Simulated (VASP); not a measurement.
Wanted: the native input for a VASP 6.6.1 run.

- Task: density of states
- Functional: PBE
- Potentials or basis: VASP PAW PBE potentials, release 64 (S, Li_sv, Fe)
- Cutoff: 520 eV
- k mesh: 4 × 6 × 3, shifted
- Occupations: gaussian, width 0.0509 eV
- Spin: collinear spin, antiferromagnetic start
- Starting moments: [0.0, 0.0, 0.0, 0.0, 0.0, 4.0, -4.0] μB
- Dipole correction: no
- k mesh for the DOS: 6 × 9 × 5
- Occupations for the DOS: tetrahedron
- Further INCAR settings: ALGO = Normal; EDIFF = 1e-07

Crystal: LiFe2S4 (a cell with a defect).

```
S Li Fe
1.0
     4.94928    2.83052    0.01747
    -1.70389    2.92428    0.00103
     3.34151   -0.03610    6.01673
S Li Fe
4 1 2
Direct
  0.04601 0.61809 0.23957
  0.54799 0.10844 0.23031
  0.45534 0.88745 0.76373
  0.95585 0.38854 0.76153
  0.23674 0.76630 0.51012
  0.01068 0.00418 0.98914
  0.49135 0.49824 0.01274
```

One way to write it, as run:

POSCAR

```
LiFe2S4
1.0
    4.9492800000      2.8305180000      0.0174730000
   -1.7038920000      2.9242780000      0.0010320000
    3.3415130000     -0.0360990000      6.0167260000
S Li Fe
4 1 2
Direct
    0.0460100000      0.6180910000      0.2395740000
    0.5479860000      0.1084370000      0.2303140000
    0.4553440000      0.8874550000      0.7637260000
    0.9558500000      0.3885410000      0.7615270000
    0.2367360000      0.7662990000      0.5101240000
    0.0106820000      0.0041760000      0.9891390000
    0.4913540000      0.4982370000      0.0127360000
```

INCAR.step1

```
ALGO = Normal
EDIFF = 1E-7
ENCUT = 520
GGA = PE
ISIF = 2
ISMEAR = 0
ISPIN = 2
LASPH = T
LCHARG = T
LMAXMIX = 4
LREAL = F
LWAVE = F
MAGMOM = 0 0 0 0 0 4 -4
NBANDS = 34
NELM = 150
PREC = Accurate
SIGMA = 0.0509
```

KPOINTS.step1

```
Automatic mesh
0
Gamma
  4 6 3
  0.5 0 0
```

INCAR.step2

```
ALGO = Normal
EDIFF = 1E-7
ENCUT = 520
GGA = PE
ICHARG = 11
ISIF = 2
ISMEAR = -5
ISPIN = 2
LASPH = T
LCHARG = F
LMAXMIX = 4
LORBIT = 11
LREAL = F
LWAVE = F
MAGMOM = 0 0 0 0 0 4 -4
NEDOS = 1001
NELM = 150
PREC = Accurate
SIGMA = 0.0509
```

KPOINTS.step2

```
k-points
0
Gamma
  6 9 5
```

Potentials or basis: VASP PAW PBE potentials, release 64 (S, Li_sv, Fe).

The run is started by

```sh
$ cat potpaw_PBE.64/S/POTCAR potpaw_PBE.64/Li_sv/POTCAR potpaw_PBE.64/Fe/POTCAR > POTCAR
$ cp INCAR.step1 INCAR
$ cp KPOINTS.step1 KPOINTS
$ mpirun -np 1 vasp_std > vasp.out
$ cp INCAR.step2 INCAR
$ cp KPOINTS.step2 KPOINTS
$ mpirun -np 1 vasp_std > vasp.out
```

It gave:

| Quantity | Value |
| --- | --- |
| Net moment | 0.22 μB per cell |
| Site moments | S +0.01, +0.00, +0.02; Li +0.00; Fe +2.22, -1.91 μB |
| Valence electrons inside the program's atomic spheres | S 3.65, 3.68, 3.69; Li 2.07; Fe 6.94, 7.05 |

Wall time 20 min on 1 thread of Intel(R) Xeon(R) Platinum 8488C (Sapphire Rapids) (shared host), peak memory 0.7 GiB.
